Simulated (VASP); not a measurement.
# C13O in VASP: further runs, part 2 of 2

VASP 6.6.1. The steps go on from the part before.

### 3 Single point, PBE+D3(BJ)

INCAR

```
  PREC = Accurate
  ENCUT = 520
  EDIFF = 1E-6
  ISMEAR = 0
  SIGMA = 0.05
  LREAL = F
  LASPH = T
  NELM = 60
  ALGO = Normal
  ISIF = 2
  LWAVE = F
  LCHARG = F
  LDIPOL = T
  IDIPOL = 3
  DIPOL = 0.5 0.5 0.307
  GGA = PE
  IVDW = 12
  NBANDS = 42
```

KPOINTS

```
regular mesh
0
Gamma
  6 8 1
```

POSCAR

```
C13O
1.0
    4.9292228556      0.0000000000      0.0000000000
    0.6166369004      3.5586578569      0.0000000000
    0.0000000000      0.0000000000     23.5476436662
C O
13 1
Direct
    0.3564276904      0.1499632950      0.1698683765
    0.8564276904      0.1499632950      0.1698683765
    0.0989390319      0.2099625321      0.1987042506
    0.5989390319      0.2099625321      0.1987042506
    0.0841110515      0.3299262085      0.2563592746
    0.5841110516      0.3299262085      0.2563592746
    0.3266667349      0.3895095996      0.2844286850
    0.8266667349      0.3895095996      0.2844286850
    0.3105178057      0.5194460749      0.3444814082
    0.8105178057      0.5194460749      0.3444814082
    0.0532190510      0.5779316571      0.3693636522
    0.5532190510      0.5779316571      0.3693636522
    0.3032190510      1.3279316571      0.5498488023
    0.3032190510      1.3279316571      0.5010116440
```

Potentials or basis: VASP PAW PBE potentials, release 64 (C, O).

On the command line:

```sh
$ cat potpaw_PBE.64/C/POTCAR potpaw_PBE.64/O/POTCAR > POTCAR
$ mpirun -np 1 vasp_std > vasp.out
```

OUTCAR:

```text
PREC = Accurate
   ENCUT = 520
   EDIFF = 1E-6
   ISMEAR = 0
   LREAL = F
   LASPH = T
   NELM = 60
   ISIF = 2
   GGA = PE
   IVDW = 12
 IVDW          = 12

 ion  position               nearest neighbor table
   1  0.356  0.150  0.170-   3 1.42   4 1.42
   2  0.856  0.150  0.170-   4 1.42   3 1.42
   3  0.099  0.210  0.199-   1 1.42   5 1.42   2 1.42
   4  0.599  0.210  0.199-   2 1.42   6 1.42   1 1.42
   5  0.084  0.330  0.256-   8 1.41   7 1.41   3 1.42
   6  0.584  0.330  0.256-   7 1.41   8 1.41   4 1.42
   7  0.327  0.390  0.284-   6 1.41   5 1.41   9 1.49
   8  0.827  0.390  0.284-   5 1.41   6 1.41  10 1.49
   9  0.311  0.519  0.344-  11 1.38  12 1.38   7 1.49
  10  0.811  0.519  0.344-  12 1.38  11 1.38   8 1.49
  11  0.053  0.578  0.369-   9 1.38  10 1.38
  12  0.553  0.578  0.369-  10 1.38   9 1.38
  13  0.303  0.328  0.550-  14 1.15
  14  0.303  0.328  0.501-  13 1.15

  LATTYP: Found a simple monoclinic cell.
 ALAT       =     3.6116875293
 B/A-ratio  =     6.5198452178
 C/A-ratio  =     1.3647977062
 COS(beta)  =    -0.1707337347

  Lattice vectors:

 A1 = (   0.6166369004,   3.5586578569,   0.0000000000)
 A2 = (   0.0000000000,   0.0000000000, -23.5476436662)
 A3 = (  -4.9292228556,   0.0000000000,   0.0000000000)

Analysis of symmetry for initial positions (statically):
=====================================================================
 Subroutine PRICEL returns:
 Original cell was already a primitive cell.

 Routine SETGRP: Setting up the symmetry group for a
 simple monoclinic supercell.

 Subroutine GETGRP returns: Found  1 space group operations
 (whereof  1 operations were pure point group operations)
 out of a pool of  4 trial point group operations.

[... 177 lines left out ...]
 dipolmoment           0.000000      0.000000      0.006118 electrons x Angstroem

 number of electron      57.9999997 magnetization

 dipolmoment           0.000000      0.000000     -0.033322 electrons x Angstroem

 Free energy of the ion-electron system (eV)
  ---------------------------------------------------
  ext. energy  EPLUGINS =         0.00000000
  ---------------------------------------------------
  free energy    TOTEN  =      -112.51127467 eV

  energy without entropy =     -112.49501049  energy(sigma->0) =     -112.50314258

 E-fermi :  -3.3986     XC(G=0):  -4.1655

 val. band max:       -3.4056696927   @ k =   0.3333  -0.0000   0.0000
 cond. band min:      -3.3870363379   @ k =  -0.3333   0.3750   0.0000
 fundamental gap:      0.0186333547
 Fermi energy:        -3.3986044122

 k-point     1 :       0.0000    0.0000    0.0000
  band No.  band energies     occupation
      1     -26.5300      2.00000
      2     -22.1964      2.00000
      3     -20.4543      2.00000
      4     -18.0638      2.00000
      5     -17.9723      2.00000
      6     -17.9169      2.00000
[... 1045 lines left out ...]
     40       5.1536      0.00000
     41       5.2335      0.00000

 [... further k-points ...]

 [bands above 41 left out]

------------------------ aborting loop because EDIFF is reached ----------------------------------------

 vacuum level on the upper side and lower side of the slab       (xc-potential included)        -0.175         0.161

 Edisp (eV)   -1.47654

 E8    (eV) :    -0.4331

  FORCE on cell =-STRESS in cart. coord.  units (eV):
  Direction    XX          YY          ZZ          XY          YZ          ZX
  --------------------------------------------------------------------------------------
  -------------------------------------------------------------------------------------
  Total      -0.31488    -0.16502     0.98860     0.06246     0.73085    -0.01211
  in kB      -1.22137    -0.64007     3.83458     0.24227     2.83483    -0.04696
  external pressure =        0.66 kB  Pullay stress =        0.00 kB

 VOLUME and BASIS-vectors are now :
 -----------------------------------------------------------------------------
  energy-cutoff  :      520.00
  volume of cell :      413.06
      direct lattice vectors                 reciprocal lattice vectors
     4.929222856  0.000000000  0.000000000     0.202871736 -0.035153196  0.000000000
     0.616636900  3.558657857  0.000000000     0.000000000  0.281004817  0.000000000
     0.000000000  0.000000000 23.547643666     0.000000000  0.000000000  0.042467094

 POSITION                                       TOTAL-FORCE (eV/Angst)
 -----------------------------------------------------------------------------------
      1.84938      0.53367      4.00000         0.013221      0.465024      1.681079
      4.31400      0.53367      4.00000         0.010646      0.462040      1.674166
      0.61716      0.74718      4.67902        -0.013487     -0.947982     -3.190108
      3.08177      0.74718      4.67902        -0.003081     -0.946322     -3.187743
      0.61805      1.17409      6.03666        -0.017372      0.468540      1.452769
      3.08266      1.17409      6.03666         0.010400      0.469681      1.453715
      1.85040      1.38613      6.69763        -0.002729      0.006013      0.030716
      4.31501      1.38613      6.69763        -0.000036     -0.004489      0.006712
      1.85092      1.84853      8.11173        -0.000949      0.025507      0.073628
      4.31553      1.84853      8.11173        -0.003811     -0.015082     -0.055503
      0.61870      2.05666      8.69764        -0.048104      0.014715      0.036036
      3.08331      2.05666      8.69764         0.052205      0.009221      0.055635
      1.69685      1.16700     12.94764        -0.000855      0.003064     -0.728553
      1.69685      1.16700     11.79764         0.003952     -0.009932      0.697452
 -----------------------------------------------------------------------------------
    total drift:                                0.000431     -0.000846     -0.000417

  FREE ENERGIE OF THE ION-ELECTRON SYSTEM (eV)
  ---------------------------------------------------
  free  energy   TOTEN  =      -113.9878123450 eV

  energy  without entropy=     -113.9715481660  energy(sigma->0) =     -113.97968026

 vacuum level on the upper side and lower side of the slab         3.103         3.447
```

OSZICAR:

```text
N       E                     dE             d eps       ncg     rms          rms(c)
DAV:   1     0.448474291244E+03    0.44847E+03   -0.23906E+04  2184   0.110E+03
DAV:   2    -0.530789428748E+02   -0.50155E+03   -0.48644E+03  3182   0.262E+02
DAV:   3    -0.117675100239E+03   -0.64596E+02   -0.63880E+02  2596   0.989E+01
[... 15 lines left out ...]
DAV:  19    -0.112511107201E+03   -0.11286E-03   -0.32684E-05  2532   0.215E-02    0.116E-02
DAV:  20    -0.112511174739E+03   -0.67538E-04   -0.28663E-05  2544   0.110E-02    0.120E-02
DAV:  21    -0.112511224312E+03   -0.49573E-04   -0.13123E-05  2136   0.764E-03    0.380E-03
DAV:  22    -0.112511264145E+03   -0.39833E-04   -0.91709E-06  2120   0.676E-03    0.944E-03
DAV:  23    -0.112511274874E+03   -0.10729E-04   -0.19946E-05  2008   0.619E-03    0.741E-03
DAV:  24    -0.112511274667E+03    0.20703E-06   -0.32241E-06  1782   0.275E-03
   1 F= -.11398781E+03 E0= -.11397968E+03  d E =-.162642E-01
```

It took 8 min on 1 thread of Intel Xeon 6975P-C (Granite Rapids), shared host; peak memory 0.66 GiB.

What came out:

| Property | Result |
| --- | --- |
| Free energy | -113.9878 eV |
| Largest force | 3.328 eV/Å |
| Band gap on the k mesh | zero (bands 29 and 30 overlap by 0.07 eV) |
| Dispersion energy per atom | -0.105 eV |

Forces in eV/Å, atoms in the order of the input:
```
C    0.013  0.465  1.681
C    0.011  0.462  1.674
C   -0.013 -0.948 -3.190
C   -0.003 -0.946 -3.188
C   -0.017  0.469  1.453
C    0.010  0.470  1.454
C   -0.003  0.006  0.031
C    0.000 -0.004  0.007
C   -0.001  0.026  0.074
C   -0.004 -0.015 -0.056
C   -0.048  0.015  0.036
C    0.052  0.009  0.056
C   -0.001  0.003 -0.729
O    0.004 -0.010  0.697
```

Levels at points of the mesh, in eV from the Fermi level:
| k point | band 26 | band 27 | band 28 | band 29 | band 30 | band 31 | band 32 | band 33 |
| --- | --- | --- | --- | --- | --- | --- | --- | --- |
| (0.00, 0.00, 0.00) | -1.50 | -0.52 | -0.41 | -0.35 | 0.53 | 0.95 | 1.36 | 2.42 |
| (0.50, 0.00, 0.00) | -1.43 | -1.43 | -0.14 | -0.13 | -0.04 | -0.02 | 3.08 | 3.08 |
| (0.00, 0.50, 0.00) | -2.38 | -0.45 | -0.26 | -0.20 | 0.22 | 0.58 | 0.78 | 2.19 |
| (0.50, 0.50, 0.00) | -1.87 | -1.87 | 0.02 | 0.02 | 0.13 | 0.14 | 2.85 | 2.85 |

### 4 Single point, PBE+D3(BJ)

INCAR

```
PREC     = Accurate       # precision mode
ENCUT    = 520            # plane-wave cutoff, eV
EDIFF    = 1E-6           # SCF threshold, eV
ISMEAR   = 0              # smearing method
SIGMA    = 0.05           # smearing width, eV
LREAL    = False          # projectors in reciprocal space
LASPH    = True           # aspherical terms in the spheres
NELM     = 100            # most SCF steps
ALGO     = Normal         # electronic algorithm
ISIF     = 2              # what is computed and relaxed
LWAVE    = False          # write WAVECAR
LCHARG   = False          # write CHGCAR
LDIPOL   = True         
IDIPOL   = 3            
DIPOL    = 0.5 0.5 0.307
GGA      = PE             # functional
IVDW     = 12             # dispersion correction
NBANDS   = 42             # bands
```

KPOINTS is that of step 3.

POSCAR: that of step 3 with these lines changed.

```diff
@@ -20,3 +20,3 @@
     0.5532190510      0.5779316571      0.3693636522
-    0.3032190510      1.3279316571      0.5498488023
-    0.3032190510      1.3279316571      0.5010116440
+    0.4282190510      1.0779316571      0.5498488023
+    0.4282190510      1.0779316571      0.5010116440
```

Potentials or basis: VASP PAW PBE potentials, release 64 (C, O).

On the command line:

```sh
$ cat potpaw_PBE.64/C/POTCAR potpaw_PBE.64/O/POTCAR > POTCAR
$ mpirun -np 1 vasp_std > vasp.out
```

OUTCAR:

```text
PREC = Accurate
   ENCUT = 520
   EDIFF = 1E-6
   ISMEAR = 0
   LREAL = False
   LASPH = True
   NELM = 100
   ISIF = 2
   GGA = PE
   IVDW = 12
 IVDW          = 12

 ion  position               nearest neighbor table
   1  0.356  0.150  0.170-   3 1.42   4 1.42
   2  0.856  0.150  0.170-   4 1.42   3 1.42
   3  0.099  0.210  0.199-   1 1.42   5 1.42   2 1.42
   4  0.599  0.210  0.199-   2 1.42   6 1.42   1 1.42
   5  0.084  0.330  0.256-   8 1.41   7 1.41   3 1.42
   6  0.584  0.330  0.256-   7 1.41   8 1.41   4 1.42
   7  0.327  0.390  0.284-   6 1.41   5 1.41   9 1.49
   8  0.827  0.390  0.284-   5 1.41   6 1.41  10 1.49
   9  0.311  0.519  0.344-  11 1.38  12 1.38   7 1.49
  10  0.811  0.519  0.344-  12 1.38  11 1.38   8 1.49
[... 1310 lines left out ...]
     0.000000000  0.000000000 23.547643666     0.000000000  0.000000000  0.042467094

 POSITION                                       TOTAL-FORCE (eV/Angst)
 -----------------------------------------------------------------------------------
      1.84938      0.53367      4.00000         0.008138      0.464444      1.679833
      4.31400      0.53367      4.00000         0.015607      0.462332      1.676823
      0.61716      0.74718      4.67902        -0.012095     -0.946823     -3.190280
      3.08177      0.74718      4.67902        -0.004525     -0.947426     -3.190573
      0.61805      1.17409      6.03666        -0.009543      0.469800      1.458275
      3.08266      1.17409      6.03666         0.002648      0.469038      1.450560
      1.85040      1.38613      6.69763         0.005341      0.000098      0.022836
      4.31501      1.38613      6.69763        -0.007740     -0.001878      0.012279
      1.85092      1.84853      8.11173        -0.004132      0.017946      0.033524
      4.31553      1.84853      8.11173        -0.000622      0.001191     -0.019378
      0.61870      2.05666      8.69764        -0.013735      0.018102      0.091243
      3.08331      2.05666      8.69764         0.024093     -0.011731      0.013745
      2.15884      0.27733     12.94764         0.000902     -0.002708     -0.730416
      2.15884      0.27733     11.79764        -0.004335      0.007615      0.691530
 -----------------------------------------------------------------------------------
    total drift:                                0.000438     -0.000868     -0.000585

  FREE ENERGIE OF THE ION-ELECTRON SYSTEM (eV)
  ---------------------------------------------------
  free  energy   TOTEN  =      -113.9883367329 eV

  energy  without entropy=     -113.9720156029  energy(sigma->0) =     -113.98017617

 vacuum level on the upper side and lower side of the slab         3.120         3.437
```

stdout:

```text
POSCAR found type information on POSCAR C O
 POSCAR found :  2 types and      14 ions
 scaLAPACK will be used
 LDA part: xc-table for (Slater+PW92), standard interpolation
 POSCAR, INCAR and KPOINTS ok, starting setup
 FFT: planning ... GRIDC
 FFT: planning ... GRID_SOFT
 FFT: planning ... GRID
 WAVECAR not read
 entering main loop
```

It took 8 min on 1 thread of Intel Xeon 6975P-C (Granite Rapids), shared host; peak memory 0.65 GiB.

What came out:

```yaml
Free_energy: -113.9883 eV
Largest_force: 3.328 eV/Å
Band_gap_on_the_k_mesh: zero (bands 29 and 30 overlap by 0.06 eV)
Dispersion_energy_per_atom: -0.105 eV
```

Forces on the atoms (eV/Å):
```
C    0.008  0.464  1.680
C    0.016  0.462  1.677
C   -0.012 -0.947 -3.190
C   -0.005 -0.947 -3.191
C   -0.010  0.470  1.458
C    0.003  0.469  1.451
C    0.005  0.000  0.023
C   -0.008 -0.002  0.012
C   -0.004  0.018  0.034
C   -0.001  0.001 -0.019
C   -0.014  0.018  0.091
C    0.024 -0.012  0.014
C    0.001 -0.003 -0.730
O   -0.004  0.008  0.692
```

### 5 The runs side by side

| cell | gap on the mesh (eV) | largest force (eV/Å) |
| --- | --- | --- |
| as given, atomic positions A | none | 3.32 |
| as given, atomic positions B | none | 3.33 |
| as given, atomic positions C | none | 3.33 |

Alike in all rows: task single point; level PBE+D3(BJ); potentials or basis VASP PAW PBE potentials, release 64 (C, O); no spin polarisation; k mesh 6 × 8 × 1; cutoff (eV) 520; smearing gaussian 0.05 eV.

Absolute energies hang on the potentials; compare differences alone.

The gap in the log of VASP goes by the Fermi energy; the results here count the filled bands.